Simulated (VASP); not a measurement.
Here is a VASP 6.6.1 calculation.

POSCAR

```
MgO
1.0
    0.0000000000      2.0371107065      2.0371107065
    2.0371107065      0.0000000000      2.0371107065
    2.0371107065      2.0371107065      0.0000000000
Mg O
1 1
Direct
    0.0000000000      0.0000000000      0.0000000000
    0.5000000000      0.5000000000      0.5000000000
```

The input INCAR.step1:

```
SYSTEM = MgO
ALGO = Normal ; EDIFF = 1E-5
ENCUT = 920 ; GGA = PE
GGA_COMPAT = .False. ; ISMEAR = 0
LASPH = .True. ; LCHARG = .False.
LREAL = .False. ; LWAVE = .True.
NBANDS = 15 ; NELM = 120
PREC = Accurate ; SIGMA = 0.02
```

File INCAR.step2:

```
SYSTEM = MgO
ALGO = Normal ; EDIFF = 1E-6
ENCUT = 920 ; GGA_COMPAT = .False.
ISIF = 2 ; ISMEAR = 0
ISTART = 1 ; LASPH = .True.
LCHARG = .True. ; LELF = .True.
LMIXTAU = .True. ; LREAL = .False.
LVHAR = .True. ; LWAVE = .False.
METAGGA = R2SCAN ; NBANDS = 15
NELM = 120 ; PREC = Accurate
SIGMA = 0.02
```

File KPOINTS:

```
k-points
0
Gamma
  10 10 10
  0 0 0
```

Potentials or basis: VASP PAW PBE potentials, release 64 (Mg_sv, O).

Command:

```console
$ cat potpaw_PBE.64/Mg_sv/POTCAR potpaw_PBE.64/O/POTCAR > POTCAR
$ cp INCAR.step1 INCAR
$ mpirun -np 1 vasp_std > vasp.out
$ cp INCAR.step2 INCAR
$ mpirun -np 1 vasp_std > vasp.out
```

**Question.** What does it give for the band gap on the k mesh?

**Answer.** 6.71 eV.

**Question.** Predict the pressure.

**Answer.** 19.7 GPa.

Caveat: the cell stands under pressure; the PAW data sets were made with another functional, which shifts forces and pressure a little. r2SCAN opens gaps a little over a GGA but as a rule still falls short of measured ones.

Timing: the r2SCAN single point behind this (2 atoms in its input) took 66 s of wall time on one MPI rank of Intel Xeon Platinum 8488C (Sapphire Rapids). The host was shared with other jobs.
